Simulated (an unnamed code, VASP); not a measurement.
# One calculation of NaP3, two programs

```
Na P
1.0
     5.81676    0.00000    0.00000
    -2.90838    5.03746    0.00000
     0.00000    0.00000    5.95219
Na P
2 6
Cartesian
  2.9084 1.6792 2.9761
  0.0000 3.3583 2.9761
  1.9387 3.3580 0.5958
  1.9393 0.0000 0.5958
  -0.9697 1.6795 0.5958
  -1.9387 3.3580 5.3564
  3.8775 0.0000 5.3564
  0.9697 1.6795 5.3564
```

Alike in both runs: functional PBE; k mesh 3 × 3 × 6; occupations gaussian, width 0.1 eV; no spin polarisation.

The unnamed code relaxed the structure, and its values are those at the end. VASP's run is a single point on that final structure, the one shown.

|  | VASP | unnamed code |
| --- | --- | --- |
| version | VASP 6.6.1 | unnamed code |
| potentials or method | VASP PAW PBE potentials, release 64 (Na_pv, P) | scalar-relativistic, plane waves, PAW |
| plane-wave cutoff (eV) | 520 | 420 |
| valence electrons in the cell | 44 | 48 |

|  | VASP | unnamed code | unnamed code less VASP |
| --- | --- | --- | --- |
| gap on the k mesh at the Fermi level (eV) | none | none | - |
| pressure (GPa) | -0.3 | -0.1 | +0.18 |
| rms of the force components (eV/Å) | 0.012 | 0.012 | 0.0000 |

A gap of «none» marks a metal or a gap that the smearing closes. VASP's potentials hold 44 valence electrons a cell and the unnamed code's 48, so a difference there can come from the potentials and not from the codes.

The k mesh is coarse, so the values compare programs but aren't converged.

How long it took:

|  | unnamed code | VASP |
| --- | --- | --- |
| wall time | 77 s | not given |
| run on | 1 thread | 1 core |
| processor | Arm Neoverse V2 | virtual AMD Turin |
| launch command | `dft run input.yaml --threads 1 --pin off --max-ram 2560MiB --backend cpu --events-out ev --progress --plain --runs-dir out` | `mpirun -np 1 vasp_std > vasp.out` |

Each run was timed once on a shared host, so it is rough. The unnamed code's time covers its whole relaxation, of 22 steps. The unnamed code was a development build. These times show the scale of the cost.
